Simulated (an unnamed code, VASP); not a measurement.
**Two plane-wave programs on BaTiO3**

Contents of INCAR:

```
PREC = Accurate ; ENCUT = 1340
EDIFF = 1E-6 ; ISMEAR = 0
SIGMA = 0.02 ; LREAL = False
LASPH = True ; NELM = 120
ALGO = Normal ; ISIF = 2
LWAVE = False ; LCHARG = False
GGA = PE ; NBANDS = 28
GGA_COMPAT = False
```

The input KPOINTS:

```
regular mesh
0
Gamma
  6 6 6
```

Contents of POSCAR:

```
BaTiO3
1.0
    3.9725052574      0.0000000000      0.0000000000
    0.0000000000      2.8904445088      2.9153854155
    0.0000000000     -2.8904445088      2.9153854155
Ba Ti O
1 1 3
Direct
    0.0000000000      0.0082750946      0.0082750946
    0.5000000000      0.5244580684      0.5244580684
    0.5000000000      0.9731675953      0.4899429154
    0.5000000000      0.4899429154      0.9731675953
    0.0000000000      0.4840563263      0.4840563263
```

Input for the unnamed code:

```yaml
crystal:
  lattice:
    - [3.9725052574, 0.0, 0.0]
    - [0.0, 2.8904445088, 2.9153854155]
    - [0.0, -2.8904445088, 2.9153854155]
  atoms:
    - { symbol: Ba, position: [0.0, 0.0082750946, 0.0082750946] }
    - { symbol: Ti, position: [0.5, 0.5244580684, 0.5244580684] }
    - { symbol: O, position: [0.5, 0.9731675953, 0.4899429154] }
    - { symbol: O, position: [0.5, 0.4899429154, 0.9731675953] }
    - { symbol: O, position: [0.0, 0.4840563263, 0.4840563263] }
basis:
  ecutwfc: 420
  xc_grid: 2
kpoints:
  mp_grid: { grid: [6, 6, 6] }
  band_path: { path: [VBM, CBM], npoints: 2 }
hamiltonian:
  xc: pbe
scf:
  occupations: { method: gaussian, width: 0.02 }
output:
  forces: true
  stress: true
  eigenvalues: true
```

Alike in both runs: task single point; functional PBE; k mesh 6 × 6 × 6; occupations gaussian, width 0.02 eV; no spin polarisation.

```csv
,VASP,unnamed code
version,VASP 6.6.1,unnamed code
potentials or method,"VASP PAW PBE potentials, release 64 (Ba_sv, Ti_sv, O_h)","scalar-relativistic, plane waves, PAW"
plane-wave cutoff (eV),1340,420
valence electrons in the cell,40,40
```

VASP gave:

* gap on the k mesh at the Fermi level (eV): 2.35
* least direct gap on the mesh (eV): 2.89
* pressure (GPa): 1.4
* rms of the force components (eV/Å): 0.023

Task: Estimate the unnamed code's values.

Result: gap on the k mesh at the Fermi level (eV): 2.39; least direct gap on the mesh (eV): 2.90; pressure (GPa): 0.0; rms of the force components (eV/Å): 0.001.

Atom by atom the forces differ by 0.024 eV/Å (rms over components).

Spin-orbit coupling is off throughout.

Time and hardware:

|  | unnamed code | VASP |
| --- | --- | --- |
| wall time | 4.9 s | not given |
| run on | 8 threads | 1 core |
| processor | Arm Neoverse V2 | AMD EPYC 7R43 (Zen 3) |
| launch command | `dft run input.yaml --threads 8 --pin off --max-ram 16384MiB --backend cpu --events-out ev --progress --plain --runs-dir out` | `mpirun -np 1 vasp_std > vasp.out` |

Each run was timed once on a shared host, so it is rough. A time includes anything else that the run computed. The unnamed code was a development build.
